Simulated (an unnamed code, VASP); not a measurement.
One calculation of KBr, two programs

Contents of INCAR:

```
PREC = Accurate ; ENCUT = 600
EDIFF = 1E-6 ; ISMEAR = 0
SIGMA = 0.02 ; LREAL = F
LASPH = T ; NELM = 100
ALGO = Normal ; ISIF = 3
LWAVE = F ; LCHARG = F
GGA = PE ; IBRION = 2
NSW = 100 ; EDIFFG = -0.01
```

File KPOINTS:

```
regular mesh
0
Gamma
  6 6 4
```

Contents of POSCAR:

```
KBr
1.0
    6.0766011237      0.0000000000      0.0000000000
   -3.0383005619      5.2624909418      0.0000000000
    0.0000000000      0.0000000000      5.9915911092
K Br
1 1
Direct
    0.0000000000      0.0000000000      0.5000000000
    0.0000000000      0.0000000000      0.0000000000
```

Input for the unnamed code:

```yaml
crystal:
  lattice:
    - [6.0766011237, 0.0, 0.0]
    - [-3.0383005619, 5.2624909418, 0.0]
    - [0.0, 0.0, 5.9915911092]
  atoms:
    - { symbol: K, position: [0.0, 0.0, 0.5] }
    - { symbol: Br, position: [0.0, 0.0, 0.0] }
basis:
  ecutwfc: 420
kpoints:
  mp_grid: { grid: [6, 6, 4] }
hamiltonian:
  xc: pbe
scf:
  occupations: { method: gaussian, width: 0.02 }
output:
  forces: true
  stress: true
  eigenvalues: true
  write_density: true
  write_potential: true
  elf: true
  volumetric_format: npy
relax:
  adjacent_minimum: "off"
  f_tol: 0.01
  max_steps: 80
  cell: { stress_tol: 0.05 }
```

Alike in both runs: task relaxation of cell and atoms; functional PBE; k mesh 6 × 6 × 4; occupations gaussian, width 0.02 eV; no spin polarisation.

```csv
,VASP,unnamed code
version,VASP 6.6.1,unnamed code
potentials or method,"VASP PAW PBE potentials, release 64 (K_sv, Br), cutoff 600 eV","scalar-relativistic, plane waves, PAW"
valence electrons in the cell,16,16
```

VASP gave:

```
gap on the k mesh at the Fermi level, each at its own relaxed structure (eV)  : 3.86
relaxed volume (Å³/atom)                                                      : 171.25
relaxed length of the cell vector where the two differ most in proportion (Å) : 8.089
```

Q: Estimate the unnamed code's values.

A: gap on the k mesh at the Fermi level, each at its own relaxed structure (eV): 3.83; relaxed volume (Å³/atom): 164.20; relaxed length of the cell vector where the two differ most in proportion (Å): 7.924.

The unnamed code's warnings: xc potential rough in thin density.

Noted on VASP's run: the volume moved by over 15 %.

How long it took:

- unnamed code: 55 s of wall time on 1 thread of an Arm Neoverse V1, started by `dft run input.yaml --threads 1 --pin off --max-ram 2560MiB --backend cpu --events-out ev --progress --plain --runs-dir out`.

Each run was timed once on a host shared with other jobs, which can slow it. The unnamed code's time covers its whole relaxation, of 11 steps. The unnamed code was a development build.
